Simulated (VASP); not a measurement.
# InAsS3 (Pm-3m) in VASP: a series of runs

The runs below take InAsS3 through relaxation of cell and atoms, single point, with PBE.

Program: VASP 6.6.1. These are calculated values, not measurements. Logs are shortened: lines on timing, memory, paths and dates and some standing lists are left out, and cuts for length are marked.

## Step 1: The cell of the first run

Symmetry: Pm-3m, No. 221, cubic system. The conventional cell has a = 4.600 Å, b = 4.600 Å, c = 4.600 Å, α = 90.00°, β = 90.00°, γ = 90.00°. In (site symmetry m-3m) has 12 S at 3.25 Å and 8 As at 3.98 Å within 4.3 Å. As (site symmetry m-3m) has 6 S at 2.30 Å within 3.0 Å. Within 3.0 Å of S (site symmetry 4/mmm) lie 2 As at 2.30 Å.

The cell was generated, and may not be a known phase.

## Step 2: Relaxation of cell and atoms, PBE

Contents of INCAR:

```
PREC     = Accurate       # precision mode
ENCUT    = 500            # plane-wave cutoff, eV
EDIFF    = 1E-7           # SCF threshold, eV
ISMEAR   = 0              # smearing method
SIGMA    = 0.1            # smearing width, eV
LREAL    = F              # projectors in reciprocal space
LASPH    = T              # aspherical terms in the spheres
NELM     = 120            # most SCF steps
ALGO     = Normal         # electronic algorithm
ISIF     = 3              # what is computed and relaxed
LWAVE    = F              # write WAVECAR
LCHARG   = F              # write CHGCAR
GGA      = PE             # functional
IBRION   = 2              # ionic algorithm
NSW      = 90             # ionic steps
EDIFFG   = -0.04          # ionic threshold
GGA_COMPAT= F            
NELMIN   = 4
```

Contents of KPOINTS:

```
Automatic mesh
0
Gamma
  4 4 4
```

Contents of POSCAR:

```
InAsS3
1.0
    4.5995431200      0.0000000000      0.0000000000
    0.0000000000      4.5995431200      0.0000000000
    0.0000000000      0.0000000000      4.5995431200
In As S
1 1 3
Direct
    0.5000000000      0.5000000000      0.5000000000
    0.0000000000      0.0000000000      0.0000000000
    0.5000000000      0.0000000000      0.0000000000
    0.0000000000      0.5000000000      0.0000000000
    0.0000000000      0.0000000000      0.5000000000
```

Potentials or basis: VASP PAW PBE potentials, release 64 (In_d, As, S).

The run is started by

```console
$ cat potpaw_PBE.64/In_d/POTCAR potpaw_PBE.64/As/POTCAR potpaw_PBE.64/S/POTCAR > POTCAR
$ mpirun -np 1 vasp_std > vasp.out
```

OUTCAR:

```text
PREC = Accurate
   ENCUT = 500
   EDIFF = 1E-7
   ISMEAR = 0
   LREAL = F
   LASPH = T
   NELM = 120
   ISIF = 3
   GGA = PE
   IBRION = 2
   NSW = 90
   EDIFFG = -0.04
   NELMIN = 4

 ion  position               nearest neighbor table
   1  0.500  0.500  0.500-   3 3.25   4 3.25   5 3.25   3 3.25   4 3.25   3 3.25   5 3.25   3 3.25
                             4 3.25   5 3.25   4 3.25   5 3.25
   2  0.000  0.000  0.000-   3 2.30   4 2.30   5 2.30   5 2.30   4 2.30   3 2.30
   3  0.500  0.000  0.000-   2 2.30   2 2.30   1 3.25   1 3.25   1 3.25   1 3.25
   4  0.000  0.500  0.000-   2 2.30   2 2.30   1 3.25   1 3.25   1 3.25   1 3.25
   5  0.000  0.000  0.500-   2 2.30   2 2.30   1 3.25   1 3.25   1 3.25   1 3.25

  LATTYP: Found a simple cubic cell.
 ALAT       =     4.5995431200

  Lattice vectors:

 A1 = (   4.5995431200,   0.0000000000,   0.0000000000)
 A2 = (   0.0000000000,   4.5995431200,   0.0000000000)
 A3 = (   0.0000000000,   0.0000000000,   4.5995431200)

Analysis of symmetry for initial positions (statically):
=====================================================================
 Subroutine PRICEL returns:
 Original cell was already a primitive cell.

 Routine SETGRP: Setting up the symmetry group for a
 simple cubic supercell.

 Subroutine GETGRP returns: Found 48 space group operations
 (whereof 48 operations were pure point group operations)
 out of a pool of 48 trial point group operations.

The static configuration has the point symmetry O_h .

Analysis of symmetry for dynamics (positions and initial velocities):
=====================================================================
 Subroutine PRICEL returns:
 Original cell was already a primitive cell.

 Routine SETGRP: Setting up the symmetry group for a
 simple cubic supercell.

 Subroutine GETGRP returns: Found 48 space group operations
 (whereof 48 operations were pure point group operations)
 out of a pool of 48 trial point group operations.

The dynamic configuration has the point symmetry O_h .

 Subroutine INISYM returns: Found 48 space group operations
 (whereof 48 operations are pure point group operations),
 and found     1 'primitive' translations

----------------------------------------------------------------------------------------

                                     Primitive cell

  volume of cell :      97.3070

  direct lattice vectors                    reciprocal lattice vectors
     4.599543120  0.000000000  0.000000000     0.217412898  0.000000000  0.000000000
     0.000000000  4.599543120  0.000000000     0.000000000  0.217412898  0.000000000
     0.000000000  0.000000000  4.599543120     0.000000000  0.000000000  0.217412898

  length of vectors
     4.599543120  4.599543120  4.599543120     0.217412898  0.217412898  0.217412898

  position of ions in fractional coordinates (direct lattice)
     0.500000000  0.500000000  0.500000000
     0.000000000  0.000000000  0.000000000
     0.500000000  0.000000000  0.000000000
     0.000000000  0.500000000  0.000000000
     0.000000000  0.000000000  0.500000000

  ion indices of the primitive-cell ions
   primitive index   ion index
                 1           1
                 2           2
                 3           3
                 4           4
                 5           5

----------------------------------------------------------------------------------------

 KPOINTS: Automatic mesh

Automatic generation of k-mesh.
 Grid dimensions read from file:
 generate k-points for:    4    4    4

 Generating k-lattice:

  Cartesian coordinates                     Fractional coordinates (reciprocal lattice)
     0.054353225  0.000000000  0.000000000     0.250000000  0.000000000  0.000000000
     0.000000000  0.054353225  0.000000000     0.000000000  0.250000000  0.000000000
     0.000000000  0.000000000  0.054353225     0.000000000  0.000000000  0.250000000

  Length of vectors
     0.054353225  0.054353225  0.054353225

  Shift w.r.t. Gamma in fractional coordinates (k-lattice)
     0.000000000  0.000000000  0.000000000

 Subroutine IBZKPT returns following result:
 ===========================================

 Found     10 irreducible k-points:

 Following reciprocal coordinates:
            Coordinates               Weight
  0.000000  0.000000  0.000000      1.000000
  0.250000  0.000000  0.000000      6.000000
  0.500000  0.000000  0.000000      3.000000
  0.250000  0.250000  0.000000     12.000000
  0.500000  0.250000  0.000000     12.000000
  0.500000  0.500000  0.000000      3.000000
  0.250000  0.250000  0.250000      8.000000
  0.500000  0.250000  0.250000     12.000000
  0.500000  0.500000  0.250000      6.000000
  0.500000  0.500000  0.500000      1.000000
   k-points           NKPTS =     10   k-points in BZ     NKDIM =     10   number of bands    NBANDS=     22
   number of dos      NEDOS =    301   number of ions     NIONS =      5
   total plane-waves  NPLWV =  46656
   dimension x,y,z NGX =    36 NGY =   36 NGZ =   36
   dimension x,y,z NGXF=    72 NGYF=   72 NGZF=   72
   ions per type =               1   1   3
   NGX,Y,Z   is equivalent  to a cutoff of  13.01, 13.01, 13.01 a.u.
   NGXF,Y,Z  is equivalent  to a cutoff of  26.02, 26.02, 26.02 a.u.
 SYSTEM =  unknown system
   PREC   = accura    normal or accurate (medium, high low for compatibility)
   ISTART =      0    job   : 0-new  1-cont  2-samecut
   ICHARG =      2    charge: 1-file 2-atom 10-const
   ISPIN  =      1    spin polarized calculation?
   LNONCOLLINEAR =      F non collinear calculations
   LSORBIT =      F    spin-orbit coupling
   LASPH  =      T    aspherical Exc in radial PAW
   ENCUT  =  500.0 eV  36.75 Ry    6.06 a.u.   8.39  8.39  8.39*2*pi/ulx,y,z
   NELM   =    120;   NELMIN=  4; NELMDL= -5     # of ELM steps
   EDIFF  = 0.1E-06   stopping-criterion for ELM
   LREAL  =      F    real-space projection
   EDIFFG = -.4E-01   stopping-criterion for IOM
   NSW    =     90    number of steps for IOM
   IBRION =      2    ionic relax: 0-MD 1-quasi-New 2-CG
   NFREE  =      1    steps in history (QN), initial steepest desc. (CG)
   ISIF   =      3    stress and relaxation
   ISYM   =      2    0-nonsym 1-usesym 2-fastsym
   POTIM  = 0.5000    time-step for ionic-motion
   TEBEG  =    0.0;   TEEND  =   0.0 temperature during run
   PSTRESS=    0.0 pullay stress
   NELECT =      36.0000    total number of electrons
   NUPDOWN=      -1.0000    fix difference up-down
   EMIN   =  10.00;   EMAX   =-10.00  energy-range for DOS
   EFERMI =   0.00;   METHOD = LEGACY
   ISMEAR =     0;   SIGMA  =   0.10  broadening in eV -4-tet -1-fermi 0-gaus
   EFERMI_NEDOS =   21; number of points for ismear=-14 and -15
   IALGO  =     38    algorithm
   IMIX   =      4    mixing-type and parameters
     AMIX     =   0.40;   BMIX     =  1.00
     AMIX_MAG =   1.60;   BMIX_MAG =  1.00
  volume/ion in A,a.u.               =      19.46       131.33
  Fermi-wavevector in a.u.,A,eV,Ry     =   1.175243  2.220887 18.792311  1.381196
  Thomas-Fermi vector in A             =   2.311627
   LORBIT       =      0    0 simple, 1 ext, 2 COOP (PROOUT), +10 PAW based schemes
   GGA     = PE    functional components
   LHFCALC =     F    Hartree Fock is set to
   AEXX    =    0.0000 exact exchange contribution
   IVDW    =     0    specifies the selected vdW correction
   LEPSILON=     F    determine dielectric tensor
   LRPA    =     F    only Hartree local field effects (RPA)
 conjugate gradient relaxation of ions
 non-spin polarized calculation
 Gauss-broadening in eV      SIGMA  =   0.10
  energy-cutoff  :      500.00
  volume of cell :       97.31
 maximum number of plane-waves:      2517
 NGX is ok and might be reduce to    36
   NGX = 17   NGY = 17   NGZ = 17

--------------------------------------- Ionic step        1  -------------------------------------------

 number of electron      35.9999981 magnetization

 Free energy of the ion-electron system (eV)
  ---------------------------------------------------
  ext. energy  EPLUGINS =         0.00000000
  ---------------------------------------------------
  free energy    TOTEN  =       -17.93321721 eV

  energy without entropy =      -17.91718316  energy(sigma->0) =      -17.92520019

 E-fermi :   6.0602     XC(G=0): -10.3326

 val. band max:        6.0511993415   @ k =   0.5000   0.2500   0.0000
 cond. band min:       6.1360623682   @ k =   0.2500   0.2500   0.2500
 fundamental gap:      0.0848630267
 Fermi energy:         6.0602039530

 k-point     1 :       0.0000    0.0000    0.0000
  band No.  band energies     occupation
      1     -10.2869      2.00000
      2      -7.7652      2.00000
      3      -7.7652      2.00000
      4      -7.7239      2.00000
      5      -7.7239      2.00000
      6      -7.7239      2.00000
[... 14 lines left out ...]
     21      10.9493      0.00000
     22      10.9493      0.00000
[... 284 lines left out ...]
 POSITION                                       TOTAL-FORCE (eV/Angst)
 -----------------------------------------------------------------------------------
      2.42218      2.42218      2.42218         0.000000     -0.000000      0.000000
      0.00000      0.00000      0.00000        -0.000000      0.000000      0.000000
      2.42218     -0.00000     -0.00000        -0.000000      0.000000      0.000000
     -0.00000      2.42218     -0.00000        -0.000000      0.000000      0.000000
      0.00000     -0.00000      2.42218        -0.000000      0.000000      0.000000
 -----------------------------------------------------------------------------------
    total drift:                                0.000000      0.000000      0.000000

  FREE ENERGIE OF THE ION-ELECTRON SYSTEM (eV)
  ---------------------------------------------------
  free  energy   TOTEN  =       -18.2588542780 eV

  energy  without entropy=      -18.2229462877  energy(sigma->0) =      -18.24090028

--------------------------------------- Ionic step        3  -------------------------------------------

 number of electron      36.0000012 magnetization

 Free energy of the ion-electron system (eV)
  ---------------------------------------------------
  ext. energy  EPLUGINS =         0.00000000
  ---------------------------------------------------
  free energy    TOTEN  =       -18.26803718 eV

  energy without entropy =      -18.23436791  energy(sigma->0) =      -18.25120254

 E-fermi :   4.4218     XC(G=0):  -9.7279

 val. band max:        4.4032639527   @ k =   0.5000   0.2500   0.2500
 cond. band min:       4.4450870151   @ k =   0.2500   0.2500   0.2500
 fundamental gap:      0.0418230625
 Fermi energy:         4.4217511103

 k-point     1 :       0.0000    0.0000    0.0000
  band No.  band energies     occupation
      1     -10.6632      2.00000
      2      -9.1580      2.00000
      3      -9.1580      2.00000
      4      -9.1368      2.00000
      5      -9.1368      2.00000
      6      -9.1368      2.00000
[... 14 lines left out ...]
     21       9.8973      0.00000
     22       9.8973      0.00000
[... 245 lines left out ...]
 POSITION                                       TOTAL-FORCE (eV/Angst)
 -----------------------------------------------------------------------------------
      2.40186      2.40186      2.40186         0.000000     -0.000000      0.000000
      0.00000      0.00000      0.00000        -0.000000      0.000000      0.000000
      2.40186     -0.00000     -0.00000        -0.000000      0.000000      0.000000
     -0.00000      2.40186     -0.00000        -0.000000      0.000000      0.000000
      0.00000     -0.00000      2.40186        -0.000000      0.000000      0.000000
 -----------------------------------------------------------------------------------
    total drift:                                0.000000      0.000000      0.000000

  FREE ENERGIE OF THE ION-ELECTRON SYSTEM (eV)
  ---------------------------------------------------
  free  energy   TOTEN  =       -18.2680371792 eV

  energy  without entropy=      -18.2343679075  energy(sigma->0) =      -18.25120254

 reached required accuracy - stopping structural energy minimisation
```

Wall time 85 s (1 thread of Intel Xeon 8481C, shared host); peak memory 0.21 GiB.

What came out:

```
Free energy                           : -18.2680 eV
Relaxed volume                        : 22.17 Å³/atom
Relaxed cell                          : a = 4.804 Å, b = 4.804 Å, c = 4.804 Å, α = 90.00°, β = 90.00°, γ = 90.00°
Space group after relaxing (to 0.1 Å) : Pm-3m (No. 221)
Energy gained by relaxing             : 67.0 meV/atom
Ionic steps                           : 3
Pressure after relaxing               : 0.1 GPa
Band gap on the k mesh                : zero (bands 18 and 19 overlap by 1.32 eV)
```

Step by step:
| step | energy change (eV) | largest force (eV/Å) | pressure (GPa) | volume (Å³) |
| --- | --- | --- | --- | --- |
| 1 | 0.0000 | 0.0000 | 9.08 | 97.31 |
| 2 | -0.3256 | 0.0000 | -1.07 | 113.69 |
| 3 | -0.3348 | 0.0000 | 0.07 | 110.85 |

Final structure:
```
CELL_PARAMETERS angstrom
4.80371 0.00000 0.00000
0.00000 4.80371 0.00000
0.00000 0.00000 4.80371
ATOMIC_POSITIONS crystal
In 0.50000 0.50000 0.50000
As 0.00000 0.00000 0.00000
S 0.50000 0.00000 0.00000
S 0.00000 0.50000 0.00000
S 0.00000 0.00000 0.50000
```

Levels at points of the mesh, in eV from the Fermi level:
| k point | band 15 | band 16 | band 17 | band 18 | band 19 | band 20 | band 21 | band 22 |
| --- | --- | --- | --- | --- | --- | --- | --- | --- |
| (0.00, 0.00, 0.00) | -1.03 | -1.03 | -0.80 | -0.80 | -0.80 | 5.48 | 5.48 | 5.48 |
| (0.50, 0.00, 0.00) | -1.24 | -0.70 | -0.70 | -0.54 | -0.17 | 2.79 | 3.19 | 4.74 |
| (0.50, 0.50, 0.00) | -1.60 | -1.43 | -0.30 | 0.52 | 1.11 | 1.11 | 1.30 | 3.25 |
| (0.50, 0.50, 0.50) | -1.40 | 0.52 | 0.52 | 0.52 | 0.76 | 0.76 | 0.76 | 2.77 |

Caveat: spin-orbit coupling is left out, which moves the levels of the heavy elements.

## Step 3: Single point, PBE

This run uses another cell than the first one, of 22.23 Å³/atom.

Contents of INCAR:

```
SYSTEM = InAsS3
PREC = Accurate ; ENCUT = 500
EDIFF = 1E-6 ; ISMEAR = 0
SIGMA = 0.1 ; LREAL = .False.
LASPH = .True. ; NELM = 120
ALGO = Normal ; ISIF = 2
LWAVE = .False. ; LCHARG = .True.
GGA = PE ; LELF = .True.
LVHAR = .True. ; NBANDS = 26
GGA_COMPAT = .False.
```

Contents of KPOINTS:

```
regular mesh
0
Gamma
  8 8 8
  0 0 0
```

Edit POSCAR of step 2 so:

```diff
@@ -2,5 +2,5 @@
 1.0
-    4.5995431200      0.0000000000      0.0000000000
-    0.0000000000      4.5995431200      0.0000000000
-    0.0000000000      0.0000000000      4.5995431200
+    4.8082601779      0.0000000000      0.0000000000
+    0.0000000000      4.8082601779      0.0000000000
+    0.0000000000      0.0000000000      4.8082601779
 In As S
```

Potentials or basis: VASP PAW PBE potentials, release 64 (In_d, As, S).

The run is started by

```console
$ cat potpaw_PBE.64/In_d/POTCAR potpaw_PBE.64/As/POTCAR potpaw_PBE.64/S/POTCAR > POTCAR
$ mpirun -np 1 vasp_std > vasp.out
```

OUTCAR:

```text
SYSTEM = InAsS3
   PREC = Accurate
   ENCUT = 500
   EDIFF = 1E-6
   ISMEAR = 0
   LREAL = .False.
   LASPH = .True.
   NELM = 120
   ISIF = 2
   GGA = PE

 ion  position               nearest neighbor table
   1  0.500  0.500  0.500-   3 3.40   4 3.40   5 3.40   3 3.40   4 3.40   3 3.40   5 3.40   3 3.40
                             4 3.40   5 3.40   4 3.40   5 3.40
   2  0.000  0.000  0.000-   3 2.40   4 2.40   5 2.40   5 2.40   4 2.40   3 2.40
   3  0.500  0.000  0.000-   2 2.40   2 2.40   1 3.40   1 3.40   1 3.40   1 3.40
[... 903 lines left out ...]
  -------------------------------------------------------------------------------------
  Total       -0.0344761     -0.0344761     -0.0344761     -0.0000000      0.0000000     -0.0000000
  in kB       -0.4968953     -0.4968953     -0.4968953     -0.0000000      0.0000000     -0.0000000
  external PRESSURE =      -0.4968953 kB  Pullay stress =       0.0000000 kB

 VOLUME and BASIS-vectors are now :
 -----------------------------------------------------------------------------
  energy-cutoff  :      500.00
  volume of cell :      111.16
      direct lattice vectors                 reciprocal lattice vectors
     4.808260178  0.000000000  0.000000000     0.207975435  0.000000000  0.000000000
     0.000000000  4.808260178  0.000000000     0.000000000  0.207975435  0.000000000
     0.000000000  0.000000000  4.808260178     0.000000000  0.000000000  0.207975435

 POSITION                                       TOTAL-FORCE (eV/Angst)
 -----------------------------------------------------------------------------------
      2.40413      2.40413      2.40413         0.000000      0.000000      0.000000
      0.00000      0.00000      0.00000         0.000000      0.000000      0.000000
      2.40413      0.00000      0.00000         0.000000      0.000000      0.000000
      0.00000      2.40413      0.00000         0.000000      0.000000      0.000000
      0.00000      0.00000      2.40413         0.000000      0.000000      0.000000
 -----------------------------------------------------------------------------------
    total drift:                                0.000000      0.000000      0.000000

  FREE ENERGIE OF THE ION-ELECTRON SYSTEM (eV)
  ---------------------------------------------------
  free  energy   TOTEN  =       -18.4653434562 eV

  energy  without entropy=      -18.4492846463  energy(sigma->0) =      -18.45731405
```

stdout:

```text
POSCAR found type information on POSCAR InAsS
 POSCAR found :  3 types and       5 ions
 scaLAPACK will be used
 LDA part: xc-table for (Slater+PW92), standard interpolation
 POSCAR, INCAR and KPOINTS ok, starting setup
 FFT: planning ... GRIDC
 FFT: planning ... GRID_SOFT
 FFT: planning ... GRID
 WAVECAR not read
 entering main loop
```

Run time: 35 s. Hardware: 1 thread of Intel Xeon 8481C, shared host; peak memory 0.26 GiB.

What came out:

| Property | Result |
| --- | --- |
| Free energy | -18.4653 eV |
| Pressure | 0.0 GPa |
| Band gap on the k mesh | zero (bands 18 and 19 overlap by 1.31 eV) |

Caveat: spin-orbit coupling is left out, which moves the levels of the heavy elements.

The gap in the log of VASP goes by the Fermi energy; the results here count the filled bands.